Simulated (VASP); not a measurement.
## NaF: single point with PBE

Crystal: NaF.

```
CELL_PARAMETERS angstrom
3.34796 0.00000 0.00000
0.00000 3.34796 0.00000
0.00000 0.00000 4.67435
ATOMIC_POSITIONS crystal
Na 0.00000 0.00000 0.00000
Na 0.50000 0.50000 0.50000
F 0.50000 0.50000 0.00000
F 0.00000 0.00000 0.50000
```

| Item | Value |
| --- | --- |
| Program | VASP 6.6.1 |
| Task | single point |
| Functional | PBE |
| Potentials or basis | VASP PAW PBE potentials, release 64 (Na_pv, F) |
| Cutoff | 600 eV |
| k mesh | 8 × 8 × 6 |
| Occupations | gaussian, width 0.02 eV |
| Spin | no spin polarisation |
| Dipole correction | no |
| Further INCAR settings | ALGO = Normal; EDIFF = 1e-06; NBANDS = 22 |

```
Pressure               : -0.6 GPa
Band gap on the k mesh : 6.03 eV
```

Stress tensor (GPa, compression positive):
```
-0.88  0.00  0.00
 0.00 -0.88  0.00
 0.00  0.00  0.00
```

Levels at points of the mesh, in eV from the valence-band top:
```csv
k point,band 10,band 11,band 12,band 13,band 14,band 15,band 16,band 17,band 18,band 19
"(0.00, 0.00, 0.00)",-0.39,-0.39,0.00,0.00,0.00,6.03,12.85,13.05,13.14,18.58
"(0.50, 0.00, 0.00)",-1.09,-0.52,-0.52,-0.23,-0.23,9.99,9.99,13.65,13.65,16.52
"(0.50, 0.50, 0.00)",-1.20,-0.38,-0.38,-0.36,-0.36,12.68,12.68,13.08,13.08,13.17
"(0.00, 0.00, 0.50)",-0.85,-0.21,-0.21,-0.21,-0.21,8.40,8.40,14.72,14.72,18.70
"(0.50, 0.00, 0.50)",-1.48,-0.23,-0.23,-0.23,-0.23,10.47,10.47,12.03,12.03,19.44
"(0.50, 0.50, 0.50)",-0.81,-0.81,-0.81,-0.54,-0.54,12.86,12.86,12.86,12.86,14.63
```

It took 64 s on 1 thread of Intel(R) Xeon(R) Processor (Emerald Rapids), on a shared host, peak memory 0.21 GiB.

A k mesh can miss the band edges.
